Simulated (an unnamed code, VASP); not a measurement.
## Pt: VASP beside the unnamed code

Contents of INCAR:

```
ALGO = Fast
EDIFF = 1E-6
ENCUT = 520
ISIF = 2
ISMEAR = 0
LASPH = T
LCHARG = F
LREAL = F
LWAVE = F
NBANDS = 11
NELM = 60
PREC = Accurate
SIGMA = 0.15
```

The input KPOINTS:

```
k-points
0
Gamma
  22 22 22
```

POSCAR

```
Pt
1.0
   -0.9625916049      1.6785048051      1.6785048051
    1.6785048051     -0.9625916049      1.6785048051
    1.6785048051      1.6785048051     -0.9625916049
Pt
1
Direct
    0.0000000000      0.0000000000      0.0000000000
```

Input for the unnamed code:

```yaml
crystal:
  lattice:
    - [-0.9625916049, 1.6785048051, 1.6785048051]
    - [1.6785048051, -0.9625916049, 1.6785048051]
    - [1.6785048051, 1.6785048051, -0.9625916049]
  atoms:
    - { symbol: Pt, position: [0.0, 0.0, 0.0] }
basis:
  ecutwfc: 420
kpoints:
  mp_grid: { grid: [22, 22, 22] }
hamiltonian:
  xc: lda
  pseudopotentials: { kind: paw, paw: { folder: soft_1 } }
scf:
  occupations: { method: gaussian, width: 0.15 }
output:
  forces: true
  stress: true
  eigenvalues: true
```

Alike in both runs: task single point; functional LDA; k mesh 22 × 22 × 22; occupations gaussian, width 0.15 eV; no spin polarisation.

|  | VASP | unnamed code |
| --- | --- | --- |
| version | VASP 6.6.1 | unnamed code |
| potentials or method | VASP PAW LDA potentials, release 64 (Pt), cutoff 520 eV | scalar-relativistic, plane waves, PAW |
| valence electrons in the cell | 10 | 18 |

The unnamed code gave:

| Item | Value |
| --- | --- |
| gap on the k mesh at the Fermi level (eV) | none |
| pressure (GPa) | 2.9 |
| traceless stress, the component that is largest in VASP (GPa) | 0.55 |

Task: Estimate VASP's values.

Result: gap on the k mesh at the Fermi level (eV): none; pressure (GPa): 3.4; traceless stress, the component that is largest in VASP (GPa): 0.50.

LDA's correlation is that of Perdew and Zunger in VASP and of Perdew and Wang (1992) in the unnamed code. A gap of «none» marks a metal or a gap that the smearing closes. VASP's potentials hold 10 valence electrons a cell and the unnamed code's 18, so a difference there can come from the potentials and not from the codes.

Neither program's run includes spin-orbit coupling.

Time and hardware:

|  | VASP | unnamed code |
| --- | --- | --- |
| wall time | not given | 24 s |
| run on | 1 core | 1 thread |
| processor | Intel Xeon Platinum 8488C (Sapphire Rapids) | Arm Neoverse N1 |
| launch command | `mpirun -np 1 vasp_std > vasp.out` | `dft run input.yaml --threads 1 --pin off --max-ram 2048MiB --backend cpu --events-out ev --progress --plain --runs-dir out` |

Each time is that of a single run on a host shared with other jobs, which can slow it. A run may also have computed things that aren't shown. The unnamed code was a development build.
